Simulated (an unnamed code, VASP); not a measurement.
**C in VASP and in the unnamed code**

Contents of INCAR:

```
PREC     = Accurate       # precision mode
ENCUT    = 520            # plane-wave cutoff, eV
EDIFF    = 1E-7           # SCF threshold, eV
ISMEAR   = 0              # smearing method
SIGMA    = 0.05           # smearing width, eV
LREAL    = F              # projectors in reciprocal space
LASPH    = T              # aspherical terms in the spheres
NELM     = 100            # most SCF steps
ALGO     = Normal         # electronic algorithm
ISIF     = 2              # what is computed and relaxed
LWAVE    = F              # write WAVECAR
LCHARG   = F              # write CHGCAR
GGA      = PS             # functional
IVDW     = 12             # dispersion correction
NBANDS   = 11             # bands
```

The input KPOINTS:

```
Automatic mesh
0
Gamma
  15 15 15
```

The input POSCAR:

```
C
1.0
    1.2290461105      0.7095901028      3.2829684898
   -1.2290461105      0.7095901028      3.2829684898
    0.0000000000     -1.4191802055      3.2829684898
C
2
Direct
    0.1475427790      0.1475427790      0.1757280650
    0.8524572210      0.8524572210      0.8242719350
```

Input for the unnamed code:

```yaml
crystal:
  lattice:
    - [1.2290461105, 0.7095901028, 3.2829684898]
    - [-1.2290461105, 0.7095901028, 3.2829684898]
    - [0.0, -1.4191802055, 3.2829684898]
  atoms:
    - { symbol: C, position: [0.147542779, 0.147542779, 0.175728065] }
    - { symbol: C, position: [0.852457221, 0.852457221, 0.824271935] }
basis:
  ecutwfc: 520.0
kpoints:
  mp_grid: { grid: [15, 15, 15] }
hamiltonian:
  xc: pbesol
  pseudopotentials: { kind: paw, paw: { folder: soft_1 } }
  dispersion: d3bj
scf:
  occupations: { method: gaussian, width: 0.05 }
output:
  forces: true
  stress: true
  eigenvalues: true
```

Change from the starting cell: mode 4 frozen in at -0.095 Å and mode 6 at -0.040 Å (largest displacements).

Alike in both runs: task single point; functional PBEsol; dispersion D3(BJ); k mesh 15 × 15 × 15; occupations gaussian, width 0.05 eV; no spin polarisation.

```csv
,VASP,unnamed code
version,VASP 6.6.1,unnamed code
potentials or method,"VASP PAW PBE potentials, release 64 (C)","scalar-relativistic, plane waves, PAW"
plane-wave cutoff (eV),520,520
valence electrons in the cell,8,8
```

```csv
,VASP,unnamed code,unnamed code less VASP
gap on the k mesh at the Fermi level (eV),0.06,0.06,0.000
least direct gap on the mesh (eV),0.12,0.12,-0.001
pressure (GPa),1.3,0.6,-0.71
"traceless stress, the component that is largest in VASP (GPa)",12.97,12.40,-0.571
rms of the force components (eV/Å),3.123,3.121,-0.0020
```

VASP's potentials were made for PBE, not for PBEsol, and the unnamed code warns of the same on its side. Atom by atom the forces differ by 0.014 eV/Å (rms over components).

How long it took:

- unnamed code: 9.4 s of wall time on 1 thread of an AMD EPYC 7R43 (Zen 3), started by `dft run input.yaml --threads 1 --pin off --max-ram 2048MiB --backend cpu --events-out ev --progress --plain --runs-dir out`.

Each time is that of a single run on a shared host, so it is rough. A run may also have computed things that aren't shown. The unnamed code was a development build. These times show the scale of the cost.
